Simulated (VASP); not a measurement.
A run of VASP 6.6.1:

The input INCAR:

```
SYSTEM = Mg
PREC = Accurate
ENCUT = 520
EDIFF = 1E-6
ISMEAR = -1
SIGMA = 0.03
LREAL = .False.
LASPH = .True.
NELM = 60
ALGO = Normal
ISIF = 2
LWAVE = .False.
LCHARG = .False.
GGA = CA
NBANDS = 7
```

Contents of KPOINTS:

```
Automatic mesh
0
Gamma
  16 16 16
  0 0 0
```

File POSCAR:

```
Mg
1.0
    0.0673276800      2.2779198400      2.2779198400
    2.2779198400      0.0673276800      2.2779198400
    2.2779198400      2.2779198400      0.0673276800
Mg
1
Direct
    0.0000000000      0.0000000000      0.0000000000
```

Potentials or basis: VASP PAW LDA potentials, release 64 (Mg).

Run with:

```console
$ cat potpaw_LDA.64/Mg/POTCAR > POTCAR
$ mpirun -np 1 vasp_std > vasp.out
```

Hardware: 1 thread of Intel Xeon 8481C (shared host).

**Question.** Estimate the wall time of this run.

**Answer.** Wall time 11 s on 1 thread of Intel Xeon 8481C, on a shared host, peak memory 0.18 GiB. Counts: scf iterations 9, k points 417.
